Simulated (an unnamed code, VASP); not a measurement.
# Two plane-wave programs on C

```
CELL_PARAMETERS angstrom
2.51806 0.00000 0.00000
-1.25903 2.18071 0.00000
0.00000 0.00000 8.30469
ATOMIC_POSITIONS crystal
C 0.96419 0.94681 0.09297
C 0.03581 0.05319 0.59297
C 0.03581 0.05319 0.40703
C 0.96419 0.94681 0.90703
C 0.30401 0.62311 0.15553
C 0.69599 0.37689 0.65553
C 0.36266 0.71023 0.34447
C 0.63734 0.28977 0.84447
```

Change from the starting cell: mode 4 frozen in at -0.023 Å and mode 5 at -0.116 Å (largest displacements).

Alike in both runs: task single point; functional PBE; k mesh 12 × 12 × 4; occupations gaussian, width 0.05 eV; no spin polarisation.

|  | VASP | unnamed code |
| --- | --- | --- |
| version | VASP 6.6.1 | unnamed code |
| potentials or method | VASP PAW PBE potentials, release 64 (C) | scalar-relativistic, plane waves, PAW |
| plane-wave cutoff (eV) | 520 | 520 |
| valence electrons in the cell | 32 | 32 |

VASP gave:

```
gap on the k mesh at the Fermi level (eV)                     : 4.49
least direct gap on the mesh (eV)                             : 5.32
pressure (GPa)                                                : 0.8
traceless stress, the component that is largest in VASP (GPa) : -1.10
rms of the force components (eV/Å)                            : 0.420
```

Q: Which values does the unnamed code return?

A: gap on the k mesh at the Fermi level (eV): 4.50; least direct gap on the mesh (eV): 5.33; pressure (GPa): 0.1; traceless stress, the component that is largest in VASP (GPa): -1.13; rms of the force components (eV/Å): 0.420.

Atom by atom the forces differ by 0.005 eV/Å (rms over components).

Cost of the runs:

- unnamed code: 30 s of wall time on 2 threads of an Arm Neoverse N1, started by `dft run input.yaml --threads 2 --pin off --max-ram 4096MiB --backend cpu --events-out ev --progress --plain --runs-dir out`.

Each time is that of a single run on a host shared with other jobs, which can slow it. A run may also have computed things that aren't shown. The unnamed code was a development build.
